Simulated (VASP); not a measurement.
Wanted: the native input for a VASP 6.6.1 run.

```yaml
Task: single point
Functional: PBE
Potentials_or_basis: VASP PAW PBE potentials, release 64 (C)
Cutoff: 520 eV
k_mesh: 4 × 3 × 1
Occupations: gaussian, width 0.1 eV
Spin: no spin polarisation
Dipole_correction: yes
Further_INCAR_settings: LREAL = Auto; ALGO = Normal; EDIFF = 1e-06; NBANDS = 63
```

The structure of C lies in POSCAR:

```
C
1.0
    7.3685104800      0.0000000000      0.0000000000
    0.0000000000      8.5238033600      0.0000000000
    0.0000000000      0.0000000000     25.0903524755
C
23
Direct
    0.3333333333      0.0000000000      0.3587036096
    0.6666666667      0.0000000000      0.3587036096
    1.0000000000      0.0000000000      0.3587036096
    0.1666666667      0.0000000000      0.3869628897
    0.5000000000      0.0000000000      0.3869628897
    0.8333333333      0.0000000000      0.3869628897
    0.1666666667      0.0000000000      0.4434814399
    0.5000000000      0.0000000000      0.4434814399
    0.8333333333      0.0000000000      0.4434814399
    0.0000000000      0.0000000000      0.4717407199
    0.3333333333      0.0000000000      0.4717407199
    0.6666666667      0.0000000000      0.4717407199
    0.3326228727      0.0000000000      0.5292062780
    0.6666666667      0.0000000000      0.5277076354
    1.0007104607      0.0000000000      0.5292062780
    0.1666666667      0.0000000000      0.5583901830
    0.5027190981      0.0000000000      0.5562882943
    0.8306142352      0.0000000000      0.5562882943
    0.1666666667      0.0000000000      0.6176796231
    0.4870392743      0.0000000000      0.6118592979
    0.8462940591      0.0000000000      0.6118592979
   -0.0093668948      0.0000000000      0.6380628970
    0.3427002281      0.0000000000      0.6380628970
```

This cell differs from its parent crystal: atoms taken out, then relaxed in part.

One way to write it, as run:

INCAR

```
  PREC = Accurate
  ENCUT = 520
  EDIFF = 1E-6
  ISMEAR = 0
  SIGMA = 0.1
  LREAL = Auto
  LASPH = T
  NELM = 60
  ALGO = Normal
  ISIF = 2
  LWAVE = F
  LCHARG = T
  LDIPOL = T
  IDIPOL = 3
  DIPOL = 0.5 0.5 0.494
  GGA = PE
  LELF = T
  LVHAR = T
  LVACPOTAV = T
  NBANDS = 63
```

KPOINTS

```
regular mesh
0
Gamma
  4 3 1
```

Potentials or basis: VASP PAW PBE potentials, release 64 (C).

The run is started by

```bash
$ cat potpaw_PBE.64/C/POTCAR > POTCAR
$ mpirun -np 1 vasp_std > vasp.out
```

It gave:

```yaml
Largest_force: 2.794 eV/Å
Band_gap_on_the_k_mesh: zero (bands 46 and 47 overlap by 0.03 eV)
```

Caveat: the cell differs from its parent crystal (atoms taken out, then relaxed in part).

Wall time 28 min on 1 thread of Intel(R) Xeon(R) Platinum 8259CL CPU @ 2.50GHz (Skylake/Cascade Lake), on a shared host, peak memory 1.4 GiB.
